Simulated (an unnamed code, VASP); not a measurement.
# One calculation of Sc2B2Sb, two programs

The input INCAR:

```
SYSTEM = Sc2B2Sb
  PREC = Accurate
  ENCUT = 520
  EDIFF = 1E-6
  ISMEAR = 0
  SIGMA = 0.1
  LREAL = .False.
  LASPH = .True.
  NELM = 100
  ALGO = Normal
  ISIF = 2
  LWAVE = .False.
  LCHARG = .False.
  GGA = PE
  NBANDS = 24
```

KPOINTS

```
regular mesh
0
Gamma
  6 6 4
  0 0 0
```

POSCAR

```
Sc2B2Sb
1.0
    3.5674748600      0.0000000000      0.0000000000
   -1.7837374300      3.0895238600      0.0000000000
    0.0000000000      0.0000000000      6.3405463700
Sc B Sb
2 2 1
Direct
    0.6666666700      0.3333333300      0.3757005600
    0.3333333300      0.6666666700      0.6242994400
    0.6666666700      0.3333333300      0.7030983000
    0.3333333300      0.6666666700      0.2969017000
    0.0000000000      0.0000000000      0.0000000000
```

Input for the unnamed code:

```yaml
crystal:
  lattice:
    - [3.56747486, 0.0, 0.0]
    - [-1.78373743, 3.08952386, 0.0]
    - [0.0, 0.0, 6.34054637]
  atoms:
    - { symbol: Sc, position: [0.66666667, 0.33333333, 0.37570056] }
    - { symbol: Sc, position: [0.33333333, 0.66666667, 0.62429944] }
    - { symbol: B, position: [0.66666667, 0.33333333, 0.7030983] }
    - { symbol: B, position: [0.33333333, 0.66666667, 0.2969017] }
    - { symbol: Sb, position: [0.0, 0.0, 0.0] }
basis:
  ecutwfc: 420
kpoints:
  mp_grid: { grid: [6, 6, 4] }
hamiltonian:
  xc: pbe
scf:
  occupations: { method: gaussian, width: 0.1 }
  lower_state_search: "off"
output:
  forces: true
  stress: true
  eigenvalues: true
```

Change from the starting cell: species swapped into the Ce2SeN2 type (P-3m1, No. 164).

Alike in both runs: task single point; functional PBE; k mesh 6 × 6 × 4; occupations gaussian, width 0.1 eV; no spin polarisation.

|  | VASP | unnamed code |
| --- | --- | --- |
| version | VASP 6.6.1 | unnamed code |
| potentials or method | VASP PAW PBE potentials, release 64 (Sc_sv, B, Sb) | scalar-relativistic, plane waves, PAW |
| plane-wave cutoff (eV) | 520 | 420 |
| valence electrons in the cell | 33 | 43 |

The unnamed code gave:

| Property | Result |
| --- | --- |
| gap on the k mesh at the Fermi level (eV) | none |
| rms of the force components (eV/Å) | 2.390 |

**Question.** What did VASP give for the same quantities?

**Answer.** gap on the k mesh at the Fermi level (eV): none; rms of the force components (eV/Å): 2.419.

Atom by atom the forces differ by 0.029 eV/Å (rms over components). A gap of «none» marks a metal or a gap that the smearing closes. With one functional, cell and mesh, what is left measures potentials, basis and numerics. VASP's potentials hold 33 valence electrons a cell and the unnamed code's 43, so a difference there can come from the potentials and not from the codes.

Neither program's run includes spin-orbit coupling.

Run times:

|  | unnamed code | VASP |
| --- | --- | --- |
| wall time | 2.9 s | not given |
| run on | 1 thread | 1 core |
| processor | Arm Neoverse V2 | virtual AMD Turin |
| launch command | `dft run input.yaml --threads 1 --pin off --max-ram 2560MiB --backend cpu --events-out ev --progress --plain --runs-dir out` | `mpirun -np 1 vasp_std > vasp.out` |

Each run was timed once on a shared host, so it is rough. A run may also have computed things that aren't shown. The unnamed code was a development build.
